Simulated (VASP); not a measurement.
The system is HfRu3.

```
Hf Ru
1.0
     3.95577    0.00000    0.00000
     0.00000    3.95577    0.00000
     0.00000    0.00000    3.95577
Hf Ru
1 3
Direct
  0.00000 0.00000 0.00000
  0.00000 0.50000 0.50000
  0.50000 0.00000 0.50000
  0.50000 0.50000 0.00000
```

| Item | Value |
| --- | --- |
| Program | VASP 6.6.1 |
| Task | relaxation of cell and atoms |
| Functional | PBEsol |
| Potentials or basis | VASP PAW PBE potentials, release 64 (Hf_pv, Ru_pv) |
| Cutoff | 600 eV |
| k mesh | 7 × 7 × 7 |
| Occupations | fermi-dirac, width 0.05 eV |
| Spin | no spin polarisation |

At the start: pressure -10.4 GPa; volume 15.48 Å³/atom.

Q: How do energy, volume and symmetry change on relaxing?

A: Over 4 steps the energy falls by 22.8 meV/atom and the volume is 14.81 Å³/atom (-4.3 %); space group Pm-3m (No. 221, to 0.1 Å) before and after.

Step by step:
| step | energy change (eV) | largest force (eV/Å) | pressure (GPa) | volume (Å³) |
| --- | --- | --- | --- | --- |
| 1 | 0.0000 | 0.0000 | -10.44 | 61.90 |
| 2 | 0.4917 | 0.0000 | 34.73 | 53.30 |
| 3 | -0.0911 | 0.0000 | -0.45 | 59.32 |
| 4 | -0.0912 | 0.0000 | -0.06 | 59.23 |

Final structure:
```cif
data_structure
_symmetry_space_group_name_H-M 'P 1'
_symmetry_Int_Tables_number 1
_cell_length_a 3.8980
_cell_length_b 3.8980
_cell_length_c 3.8980
_cell_angle_alpha 90.000
_cell_angle_beta 90.000
_cell_angle_gamma 90.000
_cell_volume 59.23
loop_
_atom_site_label
_atom_site_type_symbol
_atom_site_fract_x
_atom_site_fract_y
_atom_site_fract_z
_atom_site_occupancy
Hf1 Hf 0.00000 0.00000 0.00000 1
Ru1 Ru 0.00000 0.50000 0.50000 1
Ru2 Ru 0.50000 0.00000 0.50000 1
Ru3 Ru 0.50000 0.50000 0.00000 1
```

Caveat: the PAW data sets were made with another functional, which shifts forces and pressure a little.

Time and hardware: the PBEsol cell relaxation behind this (4 atoms in its input) needed 55 s of wall time on one MPI rank of Intel Xeon 8481C. Command: `mpirun -np 1 vasp_std > vasp.out`. The host was shared, so the time is rough.
